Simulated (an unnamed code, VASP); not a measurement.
## Ge5Pt3: VASP beside the unnamed code

The input INCAR:

```
ALGO = Normal ; EDIFF = 1E-7
EDIFFG = -0.04 ; ENCUT = 500
GGA = PE ; GGA_COMPAT = F
IBRION = 2 ; ISIF = 3
ISMEAR = 0 ; LASPH = T
LCHARG = F ; LREAL = F
LWAVE = F ; NELM = 120
NELMIN = 4 ; NSW = 90
PREC = Accurate ; SIGMA = 0.1
```

Contents of KPOINTS:

```
k-points
0
Gamma
  4 4 4
```

POSCAR

```
Ge5Pt3
1.0
    4.7354654500      0.0000000000      0.0000000000
    0.0000000000      4.7354654500      0.0000000000
    0.0000000000      0.0000000000      4.7354654500
Ge Pt
5 3
Direct
    0.0000000000      0.0000000000      0.0000000000
    0.5000000000      0.5000000000      0.5000000000
    0.0000000000      0.5000000000      0.5000000000
    0.5000000000      0.0000000000      0.5000000000
    0.5000000000      0.5000000000      0.0000000000
    0.5000000000      0.0000000000      0.0000000000
    0.0000000000      0.5000000000      0.0000000000
    0.0000000000      0.0000000000      0.5000000000
```

Input for the unnamed code:

```yaml
crystal:
  lattice:
    - [4.73546545, 0.0, 0.0]
    - [0.0, 4.73546545, 0.0]
    - [0.0, 0.0, 4.73546545]
  atoms:
    - { symbol: Ge, position: [0.0, 0.0, 0.0] }
    - { symbol: Ge, position: [0.5, 0.5, 0.5] }
    - { symbol: Ge, position: [0.0, 0.5, 0.5] }
    - { symbol: Ge, position: [0.5, 0.0, 0.5] }
    - { symbol: Ge, position: [0.5, 0.5, 0.0] }
    - { symbol: Pt, position: [0.5, 0.0, 0.0] }
    - { symbol: Pt, position: [0.0, 0.5, 0.0] }
    - { symbol: Pt, position: [0.0, 0.0, 0.5] }
basis:
  ecutwfc: 420
kpoints:
  mp_grid: { grid: [4, 4, 4] }
hamiltonian:
  xc: pbe
scf:
  occupations: { method: gaussian, width: 0.1 }
  lower_state_search: "off"
output:
  forces: true
  stress: true
  eigenvalues: true
relax:
  adjacent_minimum: "off"
  f_tol: 0.04
  max_steps: 70
  cell: { stress_tol: 0.4 }
```

Alike in both runs: task relaxation of cell and atoms; functional PBE; k mesh 4 × 4 × 4; occupations gaussian, width 0.1 eV; no spin polarisation.

```csv
,VASP,unnamed code
version,VASP 6.6.1,unnamed code
potentials or method,"VASP PAW PBE potentials, release 64 (Ge_d, Pt), cutoff 500 eV","scalar-relativistic, plane waves, PAW"
valence electrons in the cell,100,124
```

The unnamed code gave:

- gap on the k mesh at the Fermi level, each at its own relaxed structure (eV): none
- relaxed volume (Å³/atom): 18.10
- relaxed cell length with the largest relative difference (Å): 5.251

Task: Which values does VASP return?

Result: gap on the k mesh at the Fermi level, each at its own relaxed structure (eV): none; relaxed volume (Å³/atom): 18.08; relaxed cell length with the largest relative difference (Å): 5.250.

A gap of «none» marks a metal or a gap that the smearing closes. VASP's potentials hold 100 valence electrons a cell and the unnamed code's 124, so a difference there can come from the potentials and not from the codes.

Spin-orbit coupling is off throughout. Noted on VASP's run: the volume moved by over 15 %.

Run times:

- unnamed code: 102 s of wall time on 1 thread of an Arm Neoverse N1, started by `dft run input.yaml --threads 1 --pin off --max-ram 2560MiB --backend cpu --events-out ev --progress --plain --runs-dir out`.

Each run was timed once on a shared host, so it is rough. The unnamed code's time covers its whole relaxation, of 8 steps. The unnamed code was a development build.
